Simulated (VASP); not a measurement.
# Al3GaO6 (R3) in VASP: settings compared

Aim: see how the results for Al3GaO6 move with the level of theory and the settings. Levels: PBE, PBEsol. Tasks: relaxation of cell and atoms.

Program: VASP 6.6.1. These are calculated values, not measurements. Logs are shortened: lines on timing, memory, paths and dates and some standing lists are left out, and cuts for length are marked.

**1. The cell of the first run**

It takes space group R3 (No. 146, trigonal). Conventional cell: a = 4.808 Å, b = 4.808 Å, c = 13.125 Å, α = 90.00°, β = 90.00°, γ = 120.00°. Within 2.5 Å of Al (site symmetry 3) lie 6 O at 1.87 to 1.99 Å. Within 2.5 Å of Al (site symmetry 3) lie 6 O at 1.87 to 1.99 Å. Within 2.5 Å of Al (site symmetry 3) lie 6 O at 1.87 to 1.99 Å. Within 2.5 Å of Ga (site symmetry 3) lie 6 O at 1.87 to 1.99 Å. O (site symmetry 1) has 3 Al at 1.87 to 1.99 Å and 1 Ga at 1.87 Å and 12 O at 2.55 to 2.90 Å within 2.9 Å. Within 2.9 Å of O (site symmetry 1) lie 3 Al at 1.87 to 1.99 Å and 1 Ga at 1.99 Å and 12 O at 2.55 to 2.90 Å.

**2. Relaxation of cell and atoms, PBE**

INCAR

```
  PREC = Accurate
  ENCUT = 600
  EDIFF = 1E-7
  ISMEAR = -1
  SIGMA = 0.02
  LREAL = False
  LASPH = True
  NELM = 80
  ALGO = Normal
  ISIF = 3
  LWAVE = False
  LCHARG = False
  GGA = PE
  IBRION = 2
  NSW = 80
  EDIFFG = -0.005
```

KPOINTS

```
regular mesh
0
Gamma
  6 6 6
```

POSCAR

```
Al3GaO6
1.0
    2.4041516900      1.3880376200      4.3750653800
   -2.4041516900      1.3880376200      4.3750653800
    0.0000000000     -2.7760752500      4.3750653800
Al Ga O
3 1 6
Direct
    0.8520960000      0.8520960000      0.8520960000
    0.6479040000      0.6479040000      0.6479040000
    0.3520960000      0.3520960000      0.3520960000
    0.1479040000      0.1479040000      0.1479040000
    0.7500000000      0.4438545000      0.0561455000
    0.9438545000      0.2500000000      0.5561455000
    0.0561455000      0.7500000000      0.4438545000
    0.4438545000      0.0561455000      0.7500000000
    0.5561455000      0.9438545000      0.2500000000
    0.2500000000      0.5561455000      0.9438545000
```

Potentials or basis: VASP PAW PBE potentials, release 64 (Al, Ga_d, O).

On the command line:

```sh
$ cat potpaw_PBE.64/Al/POTCAR potpaw_PBE.64/Ga_d/POTCAR potpaw_PBE.64/O/POTCAR > POTCAR
$ mpirun -np 1 vasp_std > vasp.out
```

OUTCAR:

```text
PREC = Accurate
   ENCUT = 600
   EDIFF = 1E-7
   ISMEAR = -1
   LREAL = False
   LASPH = True
   NELM = 80
   ISIF = 3
   GGA = PE
   IBRION = 2
   NSW = 80
   EDIFFG = -0.005

 ion  position               nearest neighbor table
   1  0.852  0.852  0.852-   6 1.87   9 1.87  10 1.87   5 1.99   7 1.99   8 1.99   2 2.68   4 2.82
                             4 2.82   4 2.82   2 3.25   2 3.25   2 3.25
   2  0.648  0.648  0.648-  10 1.87   9 1.87   6 1.87   7 1.99   5 1.99   8 1.99   1 2.68   3 2.82
                             3 2.82   3 2.82   1 3.25   1 3.25   1 3.25
   3  0.352  0.352  0.352-   5 1.87   8 1.87   7 1.87   6 1.99  10 1.99   9 1.99   4 2.68   2 2.82
                             2 2.82   2 2.82
   4  0.148  0.148  0.148-   7 1.87   8 1.87   5 1.87  10 1.99   6 1.99   9 1.99   3 2.68   1 2.82
                             1 2.82   1 2.82
   5  0.750  0.444  0.056-   3 1.87   4 1.87   1 1.99   2 1.99
   6  0.944  0.250  0.556-   1 1.87   2 1.87   3 1.99   4 1.99
   7  0.056  0.750  0.444-   4 1.87   3 1.87   2 1.99   1 1.99
   8  0.444  0.056  0.750-   3 1.87   4 1.87   1 1.99   2 1.99
   9  0.556  0.944  0.250-   1 1.87   2 1.87   3 1.99   4 1.99
  10  0.250  0.556  0.944-   2 1.87   1 1.87   4 1.99   3 1.99

  LATTYP: Found a trigonal (rhomboedric) cell.
 ALAT       =     5.1814853915
 COS(alpha) =     0.5694286075

  Lattice vectors:

 A1 = (   2.4041516900,   1.3880376200,   4.3750653800)
 A2 = (  -2.4041516900,   1.3880376200,   4.3750653800)
 A3 = (   0.0000000000,  -2.7760752500,   4.3750653800)

Analysis of symmetry for initial positions (statically):
=====================================================================
 Subroutine PRICEL returns:
 Original cell was already a primitive cell.

 Routine SETGRP: Setting up the symmetry group for a
 trigonal (rhombohedral) supercell.

 Subroutine GETGRP returns: Found  3 space group operations
 (whereof  3 operations were pure point group operations)
 out of a pool of 12 trial point group operations.

The static configuration has the point symmetry C_3 .

Analysis of symmetry for dynamics (positions and initial velocities):
=====================================================================
 Subroutine PRICEL returns:
 Original cell was already a primitive cell.

 Routine SETGRP: Setting up the symmetry group for a
 trigonal (rhombohedral) supercell.

 Subroutine GETGRP returns: Found  3 space group operations
 (whereof  3 operations were pure point group operations)
 out of a pool of 12 trial point group operations.

The dynamic configuration has the point symmetry C_3 .

 Subroutine INISYM returns: Found  3 space group operations
 (whereof  3 operations are pure point group operations),
 and found     1 'primitive' translations

----------------------------------------------------------------------------------------

                                     Primitive cell

  volume of cell :      87.5990

  direct lattice vectors                    reciprocal lattice vectors
     2.404151690  1.388037620  4.375065380     0.207973566  0.120073594  0.076189338
    -2.404151690  1.388037620  4.375065380    -0.207973566  0.120073594  0.076189338
     0.000000000 -2.776075250  4.375065380     0.000000000 -0.240147189  0.076189337

  length of vectors
     5.181485392  5.181485392  5.181485393     0.251943421  0.251943421  0.251943421

  position of ions in fractional coordinates (direct lattice)
     0.852096000  0.852096000  0.852096000
     0.647904000  0.647904000  0.647904000
     0.352096000  0.352096000  0.352096000
     0.147904000  0.147904000  0.147904000
     0.750000000  0.443854500  0.056145500
     0.943854500  0.250000000  0.556145500
     0.056145500  0.750000000  0.443854500
     0.443854500  0.056145500  0.750000000
     0.556145500  0.943854500  0.250000000
     0.250000000  0.556145500  0.943854500

  ion indices of the primitive-cell ions
   primitive index   ion index
                 1           1
                 2           2
                 3           3
                 4           4
                 5           5
                 6           6
                 7           7
                 8           8
                 9           9
                10          10

----------------------------------------------------------------------------------------

 KPOINTS: regular mesh

Automatic generation of k-mesh.
 Grid dimensions read from file:
 generate k-points for:    6    6    6

 Generating k-lattice:

  Cartesian coordinates                     Fractional coordinates (reciprocal lattice)
     0.034662261  0.020012266  0.012698223     0.166666667  0.000000000 -0.000000000
    -0.034662261  0.020012266  0.012698223     0.000000000  0.166666667 -0.000000000
     0.000000000 -0.040024531  0.012698223     0.000000000  0.000000000  0.166666667

  Length of vectors
     0.041990570  0.041990570  0.041990570

  Shift w.r.t. Gamma in fractional coordinates (k-lattice)
     0.000000000  0.000000000  0.000000000

 Subroutine IBZKPT returns following result:
 ===========================================

 Found     40 irreducible k-points:

 Following reciprocal coordinates:
            Coordinates               Weight
  0.000000  0.000000  0.000000      1.000000
  0.166667  0.000000  0.000000      6.000000
  0.333333  0.000000  0.000000      6.000000
  0.500000 -0.000000 -0.000000      3.000000
  0.166667  0.166667  0.000000      6.000000
  0.333333  0.166667 -0.000000      6.000000
[... 16 lines left out ...]
  0.333333  0.333333  0.166667      6.000000
  0.500000  0.333333  0.166667      6.000000
 [... further k-points ...]
   k-points           NKPTS =     40   k-points in BZ     NKDIM =     40   number of bands    NBANDS=     35
   number of dos      NEDOS =    301   number of ions     NIONS =     10
   total plane-waves  NPLWV =  74088
   dimension x,y,z NGX =    42 NGY =   42 NGZ =   42
   dimension x,y,z NGXF=    84 NGYF=   84 NGZF=   84
   ions per type =               3   1   6
   NGX,Y,Z   is equivalent  to a cutoff of  13.48, 13.48, 13.48 a.u.
   NGXF,Y,Z  is equivalent  to a cutoff of  26.95, 26.95, 26.95 a.u.
 SYSTEM =  unknown system
   PREC   = accura    normal or accurate (medium, high low for compatibility)
   ISTART =      0    job   : 0-new  1-cont  2-samecut
   ICHARG =      2    charge: 1-file 2-atom 10-const
   ISPIN  =      1    spin polarized calculation?
   LNONCOLLINEAR =      F non collinear calculations
   LSORBIT =      F    spin-orbit coupling
   LASPH  =      T    aspherical Exc in radial PAW
   ENCUT  =  600.0 eV  44.10 Ry    6.64 a.u.  10.35 10.35 10.35*2*pi/ulx,y,z
   NELM   =     80;   NELMIN=  2; NELMDL= -5     # of ELM steps
   EDIFF  = 0.1E-06   stopping-criterion for ELM
   LREAL  =      F    real-space projection
   EDIFFG = -.5E-02   stopping-criterion for IOM
   NSW    =     80    number of steps for IOM
   IBRION =      2    ionic relax: 0-MD 1-quasi-New 2-CG
   NFREE  =      1    steps in history (QN), initial steepest desc. (CG)
   ISIF   =      3    stress and relaxation
   ISYM   =      2    0-nonsym 1-usesym 2-fastsym
   POTIM  = 0.5000    time-step for ionic-motion
   TEBEG  =    0.0;   TEEND  =   0.0 temperature during run
   PSTRESS=    0.0 pullay stress
   NELECT =      58.0000    total number of electrons
   NUPDOWN=      -1.0000    fix difference up-down
   EMIN   =  10.00;   EMAX   =-10.00  energy-range for DOS
   EFERMI =   0.00;   METHOD = LEGACY
   ISMEAR =    -1;   SIGMA  =   0.02  broadening in eV -4-tet -1-fermi 0-gaus
   EFERMI_NEDOS =   21; number of points for ismear=-14 and -15
   IALGO  =     38    algorithm
   IMIX   =      4    mixing-type and parameters
     AMIX     =   0.40;   BMIX     =  1.00
     AMIX_MAG =   1.60;   BMIX_MAG =  1.00
  volume/ion in A,a.u.               =       8.76        59.11
  Fermi-wavevector in a.u.,A,eV,Ry     =   1.426870  2.696394 27.700906  2.035959
  Thomas-Fermi vector in A             =   2.547101
   LORBIT       =      0    0 simple, 1 ext, 2 COOP (PROOUT), +10 PAW based schemes
   GGA     = PE    functional components
   LHFCALC =     F    Hartree Fock is set to
   AEXX    =    0.0000 exact exchange contribution
   IVDW    =     0    specifies the selected vdW correction
   LEPSILON=     F    determine dielectric tensor
   LRPA    =     F    only Hartree local field effects (RPA)
 conjugate gradient relaxation of ions
 non-spin polarized calculation
  energy-cutoff  :      600.00
  volume of cell :       87.60
 maximum number of plane-waves:      2964
 NGX is ok and might be reduce to    42
   NGX = 21   NGY = 21   NGZ = 21

--------------------------------------- Ionic step        1  -------------------------------------------

 number of electron      58.0000001 magnetization

 Free energy of the ion-electron system (eV)
  ---------------------------------------------------
  ext. energy  EPLUGINS =         0.00000000
  ---------------------------------------------------
  free energy    TOTEN  =       -70.56882991 eV

  energy without entropy =      -70.56882991  energy(sigma->0) =      -70.56882991

------------------------ aborting loop because EDIFF is reached ----------------------------------------

  FORCE on cell =-STRESS in cart. coord.  units (eV):
  Direction    XX          YY          ZZ          XY          YZ          ZX
  --------------------------------------------------------------------------------------
  -------------------------------------------------------------------------------------
  Total        5.3440527      5.3440526      4.8053474     -0.0000000     -0.0000000      0.0000000
  in kB       97.7422675     97.7422672     87.8893940     -0.0000002     -0.0000001      0.0000000
  external PRESSURE =      94.4579762 kB  Pullay stress =       0.0000000 kB
[... 113 lines left out ...]
  FREE ENERGIE OF THE ION-ELECTRON SYSTEM (eV)
  ---------------------------------------------------
  free  energy   TOTEN  =       -70.8484208964 eV

  energy  without entropy=      -70.8484208964  energy(sigma->0) =      -70.84842090

[... ionic steps 4 to 11 ...]

--------------------------------------- Ionic step       12  -------------------------------------------

 number of electron      57.9999996 magnetization

------------------------ aborting loop because EDIFF is reached ----------------------------------------
[... 83 lines left out ...]
--------------------------------------- Ionic step       14  -------------------------------------------

 number of electron      57.9999996 magnetization

 Free energy of the ion-electron system (eV)
  ---------------------------------------------------
  ext. energy  EPLUGINS =         0.00000000
  ---------------------------------------------------
  free energy    TOTEN  =       -70.90488648 eV

  energy without entropy =      -70.90488648  energy(sigma->0) =      -70.90488648

 E-fermi :   5.8685     XC(G=0): -11.6721

 val. band max:        5.3746411338   @ k =  -0.1667   0.1667   0.0000
 cond. band min:       9.9247251540   @ k =   0.0000   0.0000   0.0000
 fundamental gap:      4.5500840202
 Fermi energy:         5.8685219918

 k-point     1 :       0.0000    0.0000    0.0000
  band No.  band energies     occupation
      1     -13.5812      2.00000
      2     -11.4299      2.00000
      3     -11.3237      2.00000
      4     -11.3237      2.00000
      5     -10.9552      2.00000
      6     -10.9552      2.00000
[... 901 lines left out ...]
     34      15.7948      0.00000
     35      16.0199      0.00000

 [... further k-points ...]

------------------------ aborting loop because EDIFF is reached ----------------------------------------

  FORCE on cell =-STRESS in cart. coord.  units (eV):
  Direction    XX          YY          ZZ          XY          YZ          ZX
  --------------------------------------------------------------------------------------
  -------------------------------------------------------------------------------------
  Total       -0.0224802     -0.0224802     -0.0111682      0.0000001      0.0000000      0.0000000
  in kB       -0.3972558     -0.3972558     -0.1973584      0.0000013      0.0000000      0.0000000
  external PRESSURE =      -0.3306233 kB  Pullay stress =       0.0000000 kB
[... 25 lines left out ...]
  FREE ENERGIE OF THE ION-ELECTRON SYSTEM (eV)
  ---------------------------------------------------
  free  energy   TOTEN  =       -70.9048864820 eV

  energy  without entropy=      -70.9048864819  energy(sigma->0) =      -70.90488648

 reached required accuracy - stopping structural energy minimisation
```

Run time: 28 min. Hardware: 1 thread of Oxide Virtual Turin-like, shared host; peak memory 0.32 GiB.

Results:

```yaml
Free_energy: -70.9049 eV
Relaxed_volume: 9.07 Å³/atom
Relaxed_cell: a = 5.233 Å, b = 5.233 Å, c = 5.233 Å, α = 55.47°, β = 55.47°, γ = 55.47°
Space_group_after_relaxing_to_0.1_Å: R3 (No. 146)
Energy_gained_by_relaxing: 33.6 meV/atom
Ionic_steps: 14
Pressure_after_relaxing: 0.0 GPa
Band_gap_on_the_k_mesh: 4.55 eV (least direct gap 4.62 eV)
```

Forces on the atoms (eV/Å):
```
Al   0.000  0.000 -0.002
Al   0.000  0.000 -0.001
Al   0.000  0.000 -0.001
Ga   0.000  0.000 -0.001
O    0.000  0.002  0.001
O   -0.001  0.001  0.001
O   -0.002 -0.001  0.001
O    0.001 -0.001  0.001
O    0.000 -0.001  0.001
O    0.001  0.000  0.001
```

Step by step:
```csv
step,energy change (eV),largest force (eV/Å),pressure (GPa),volume (Å³)
1,0.0000,1.5421,9.45,87.60
2,-0.1879,0.5181,-7.80,94.31
3,-0.2796,0.4865,-2.23,91.71
4,-0.3167,0.3199,0.21,90.64
5,-0.3193,0.2656,1.12,90.26
6,-0.3331,0.1212,0.02,90.65
7,-0.3339,0.1293,-0.31,90.78
8,-0.3358,0.0336,0.12,90.60
9,-0.3358,0.0322,0.09,90.61
10,-0.3360,0.0212,-0.03,90.66
11,-0.3360,0.0191,-0.06,90.68
12,-0.3361,0.0059,0.04,90.64
13,-0.3361,0.0050,0.05,90.64
14,-0.3361,0.0022,-0.03,90.67
```

Final structure:
```cif
data_structure
_symmetry_space_group_name_H-M 'P 1'
_symmetry_Int_Tables_number 1
_cell_length_a 5.2328
_cell_length_b 5.2328
_cell_length_c 5.2328
_cell_angle_alpha 55.473
_cell_angle_beta 55.473
_cell_angle_gamma 55.473
_cell_volume 90.67
loop_
_atom_site_label
_atom_site_type_symbol
_atom_site_fract_x
_atom_site_fract_y
_atom_site_fract_z
_atom_site_occupancy
Al1 Al 0.85358 0.85358 0.85358 1
Al2 Al 0.64799 0.64799 0.64799 1
Al3 Al 0.34891 0.34891 0.34891 1
Ga1 Ga 0.14123 0.14123 0.14123 1
O1 O 0.73372 0.45862 0.05711 1
O2 O 0.94353 0.24862 0.56670 1
O3 O 0.05711 0.73372 0.45862 1
O4 O 0.45862 0.05711 0.73372 1
O5 O 0.56670 0.94353 0.24862 1
O6 O 0.24862 0.56670 0.94353 1
```

Levels at points of the mesh, in eV from the valence-band top:
```tsv
k point	band 25	band 26	band 27	band 28	band 29	band 30	band 31	band 32	band 33	band 34
(0.00, 0.00, 0.00)	-0.40	-0.40	-0.08	-0.07	-0.07	4.55	7.94	9.17	10.75	10.75
(0.50, 0.00, 0.00)	-1.17	-0.86	-0.73	-0.29	-0.17	6.46	8.66	8.95	9.16	10.68
(0.50, 0.50, 0.00)	-1.14	-1.03	-0.79	-0.53	-0.21	6.74	9.10	9.43	9.55	10.12
(0.50, 0.50, 0.50)	-1.71	-0.47	-0.47	-0.20	-0.20	6.45	7.74	9.50	10.62	11.22
```

A k mesh can miss the band edges.

**3. Relaxation of cell and atoms, PBEsol**

This run uses another cell than the first one, of 9.07 Å³/atom.

INCAR

```
  PREC = Accurate
  ENCUT = 600
  EDIFF = 1E-6
  ISMEAR = -1
  SIGMA = 0.02
  LREAL = F
  LASPH = T
  NELM = 100
  ALGO = Normal
  ISIF = 3
  LWAVE = F
  LCHARG = F
  GGA = PS
  IBRION = 2
  NSW = 80
  EDIFFG = -0.005
```

KPOINTS

```
Automatic mesh
0
Gamma
  6 6 6
```

POSCAR

```
Al3GaO6
1.0
    2.4353068822      1.4060250823      4.4149747343
   -2.4353068822      1.4060250823      4.4149747343
    0.0000000000     -2.8120501697      4.4149747327
Al Ga O
3 1 6
Direct
    0.8535368132      0.8535368132      0.8535368132
    0.6480285753      0.6480285753      0.6480285753
    0.3489186697      0.3489186697      0.3489186697
    0.1414217137      0.1414217137      0.1414217137
    0.7342567760      0.4581628419      0.0570845081
    0.9435618658      0.2486847266      0.5663435096
    0.0570845081      0.7342567760      0.4581628419
    0.4581628419      0.0570845081      0.7342567760
    0.5663435096      0.9435618658      0.2486847266
    0.2486847266      0.5663435096      0.9435618658
```

Potentials or basis: VASP PAW PBE potentials, release 64 (Al, Ga_d, O).

On the command line:

```sh
$ cat potpaw_PBE.64/Al/POTCAR potpaw_PBE.64/Ga_d/POTCAR potpaw_PBE.64/O/POTCAR > POTCAR
$ mpirun -np 1 vasp_std > vasp.out
```

Wall time 21 min (1 thread of Oxide Virtual Turin-like, shared host); peak memory 0.33 GiB.

It converged, with:

```
Free energy                           : -74.9267 eV
Relaxed volume                        : 8.83 Å³/atom
Relaxed cell                          : a = 5.185 Å, b = 5.185 Å, c = 5.185 Å, α = 55.52°, β = 55.52°, γ = 55.52°
Space group after relaxing (to 0.1 Å) : R3 (No. 146)
Energy gained by relaxing             : 4.6 meV/atom
Ionic steps                           : 11
Pressure after relaxing               : 0.0 GPa
Largest force after relaxing          : 0.005 eV/Å
Band gap on the k mesh                : 4.80 eV (least direct gap 4.88 eV)
```

Forces in eV/Å, atoms in the order of the input:
```
Al   0.000  0.000 -0.004
Al   0.000  0.000 -0.001
Al   0.000  0.000  0.005
Ga   0.000  0.000 -0.001
O    0.002  0.001  0.001
O    0.002  0.001 -0.001
O   -0.002  0.002  0.001
O   -0.001 -0.002  0.001
O   -0.002  0.002 -0.001
O   -0.001 -0.002 -0.001
```

Step by step:
| step | energy change (eV) | largest force (eV/Å) | pressure (GPa) | volume (Å³) |
| --- | --- | --- | --- | --- |
| 1 | 0.0000 | 0.0836 | -5.98 | 90.70 |
| 2 | -0.0102 | 0.0736 | 5.76 | 86.33 |
| 3 | -0.0458 | 0.0344 | -0.01 | 88.34 |
| 4 | -0.0458 | 0.0345 | 0.12 | 88.30 |
| 5 | -0.0460 | 0.0200 | 0.11 | 88.29 |
| 6 | -0.0460 | 0.0206 | 0.10 | 88.29 |
| 7 | -0.0460 | 0.0098 | -0.09 | 88.36 |
| 8 | -0.0460 | 0.0105 | -0.01 | 88.34 |
| 9 | -0.0460 | 0.0105 | -0.05 | 88.34 |
| 10 | -0.0460 | 0.0103 | -0.04 | 88.34 |
| 11 | -0.0460 | 0.0046 | 0.00 | 88.33 |

Final structure:
```yaml
crystal:
  lattice:
    - [2.41517, 1.39440, 4.37163]
    - [-2.41517, 1.39440, 4.37163]
    - [0.00000, -2.78879, 4.37163]
  atoms:
    - { symbol: Al, position: [0.85336, 0.85336, 0.85336] }
    - { symbol: Al, position: [0.64795, 0.64795, 0.64795] }
    - { symbol: Al, position: [0.34896, 0.34896, 0.34896] }
    - { symbol: Ga, position: [0.14151, 0.14151, 0.14151] }
    - { symbol: O, position: [0.73491, 0.45804, 0.05693] }
    - { symbol: O, position: [0.94406, 0.24864, 0.56566] }
    - { symbol: O, position: [0.05693, 0.73491, 0.45804] }
    - { symbol: O, position: [0.45804, 0.05693, 0.73491] }
    - { symbol: O, position: [0.56566, 0.94406, 0.24864] }
    - { symbol: O, position: [0.24864, 0.56566, 0.94406] }
```

Levels at points of the mesh, in eV from the valence-band top:
| k point | band 27 | band 28 | band 29 | band 30 | band 31 | band 32 |
| --- | --- | --- | --- | --- | --- | --- |
| (0.00, 0.00, 0.00) | -0.08 | -0.08 | -0.08 | 4.80 | 8.05 | 9.36 |
| (0.50, 0.00, 0.00) | -0.77 | -0.31 | -0.18 | 6.73 | 8.85 | 9.04 |
| (0.50, 0.50, 0.00) | -0.83 | -0.55 | -0.22 | 7.02 | 9.27 | 9.49 |
| (0.50, 0.50, 0.50) | -0.50 | -0.20 | -0.20 | 6.74 | 7.86 | 9.57 |

Caveat: the PAW data sets were made with another functional, which shifts forces and pressure a little. A k mesh can miss the band edges.
